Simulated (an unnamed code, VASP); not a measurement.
## One calculation of In, two programs

File INCAR:

```
SYSTEM = In
PREC = Accurate ; ENCUT = 600
EDIFF = 1E-6 ; ISMEAR = -1
SIGMA = 0.05 ; LREAL = .False.
LASPH = .True. ; NELM = 100
ALGO = Normal ; ISIF = 3
LWAVE = .False. ; LCHARG = .False.
GGA = PE ; IBRION = 2
NSW = 45 ; EDIFFG = -0.005
```

Contents of KPOINTS:

```
regular mesh
0
Gamma
  13 13 13
  0 0 0
```

POSCAR

```
In
1.0
    3.0946248357      0.0000000000      0.0000000000
    0.0000000000      3.0946248357      0.0000000000
    0.0000000000      0.0000000000      3.0946248357
In
1
Direct
    0.0000000000      0.0000000000      0.0000000000
```

Input for the unnamed code:

```yaml
crystal:
  lattice:
    - [3.0946248357, 0.0, 0.0]
    - [0.0, 3.0946248357, 0.0]
    - [0.0, 0.0, 3.0946248357]
  atoms:
    - { symbol: In, position: [0.0, 0.0, 0.0] }
kpoints:
  mp_grid: { grid: [13, 13, 13] }
scf:
  occupations: { method: fermi_dirac, width: 0.05 }
hamiltonian:
  xc: pbe
  pseudopotentials:
    kind: all_electron
    lapw: { basis_error: 0.0005 }
    relativity: none
output:
  forces: true
  stress: true
  eigenvalues: true
  populations: true
relax:
  f_tol: 0.005
  max_steps: 25
  cell: {}
```

Alike in both runs: task relaxation of cell and atoms; functional PBE; k mesh 13 × 13 × 13; occupations fermi-dirac, width 0.05 eV; no spin polarisation.

|  | VASP | unnamed code |
| --- | --- | --- |
| version | VASP 6.6.1 | unnamed code |
| potentials or method | VASP PAW PBE potentials, release 64 (In_d), cutoff 600 eV | all-electron LAPW, non-relativistic |

The unnamed code gave:

```
relaxed volume (Å³/atom)                                                      : 29.74
relaxed length of the cell vector where the two differ most in proportion (Å) : 3.098
```

Question: What did VASP give for the same quantities?

Answer: Relaxed volume (Å³/atom): 29.64; relaxed length of the cell vector where the two differ most in proportion (Å): 3.095.

The unnamed code ran all-electron here, and VASP with PAW potentials.

Noted on VASP's run: the relaxation stopped at its first step, so nothing moved.

Run times:

|  | unnamed code | VASP |
| --- | --- | --- |
| wall time | 18 s | not given |
| run on | 1 thread | 1 core |
| processor | Arm Neoverse V1 | AMD EPYC 9R45 (Zen 5) |
| launch command | `dft run input.yaml --threads 1 --pin off --max-ram 3072MiB --backend cpu --events-out ev --progress --plain --runs-dir out` | `mpirun -np 1 vasp_std > vasp.out` |

Each run was timed once on a shared host, so it is rough. The unnamed code's time covers its whole relaxation, of 3 steps. The unnamed code was a development build. These times show the scale of the cost.
